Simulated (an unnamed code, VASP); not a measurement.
# Two plane-wave programs on Sb

File INCAR:

```
SYSTEM = Sb
ALGO = Normal ; EDIFF = 1E-7
ENCUT = 520 ; ISIF = 2
ISMEAR = -1 ; LASPH = .TRUE.
LCHARG = .FALSE. ; LREAL = .FALSE.
LWAVE = .FALSE. ; NBANDS = 12
NELM = 100 ; PREC = Accurate
SIGMA = 0.1
```

File KPOINTS:

```
k-points
0
G
  9 9 9
  0 0 0
```

The input POSCAR:

```
Sb
1.0
    0.0000000000      3.2692046763      3.2692046763
    3.2692046763      0.0000000000      3.2692046763
    3.2692046763      3.2692046763      0.0000000000
Sb
2
Direct
    0.1250000000      0.1250000000      0.1250000000
    0.8750000000      0.8750000000      0.8750000000
```

Input for the unnamed code:

```yaml
crystal:
  lattice:
    - [0.0, 3.2692046763, 3.2692046763]
    - [3.2692046763, 0.0, 3.2692046763]
    - [3.2692046763, 3.2692046763, 0.0]
  atoms:
    - { symbol: Sb, position: [0.125, 0.125, 0.125] }
    - { symbol: Sb, position: [0.875, 0.875, 0.875] }
hamiltonian:
  xc: lda
  pseudopotentials:
    kind: paw
    paw:
      Sb: "pseudopotentials/Sb.paw"
basis:
  ecutwfc: 420
  fft_grid_basis: typed
kpoints:
  mp_grid: { grid: [9, 9, 9], shift: [0, 0, 0] }
magnetization:
  spin_polarized: false
scf:
  occupations: { method: fermi_dirac, width: 0.1 }
  lower_state_search: "off"
output:
  stress: true
```

Alike in both runs: task single point; functional LDA; k mesh 9 × 9 × 9; occupations fermi-dirac, width 0.1 eV; no spin polarisation.

|  | VASP | unnamed code |
| --- | --- | --- |
| version | VASP 6.6.1 | unnamed code |
| potentials or method | VASP PAW LDA potentials, release 64 (Sb), cutoff 520 eV | plane waves (420 eV) with PAW, scalar-relativistic |
| valence electrons in the cell | 10 | 30 |

```tsv
	VASP	unnamed code	unnamed code less VASP
pressure (GPa)	6.3	5.9	-0.32
```

LDA's correlation is that of Perdew and Zunger in VASP and of Perdew and Wang (1992) in the unnamed code. VASP's potentials hold 10 valence electrons a cell and the unnamed code's 30, so a difference there can come from the potentials and not from the codes.

Spin-orbit coupling is off throughout.

Time and hardware:

- unnamed code: 1.1 s of wall time on 2 threads of an Arm Neoverse V2, started by `dft run input.yaml --threads 2 --pin off --max-ram 5120MiB --backend cpu --events-out ev --progress --plain --runs-dir out`.

Each run was timed once on a shared host, so it is rough. A time includes anything else that the run computed. The unnamed code was a development build. These times show the scale of the cost.
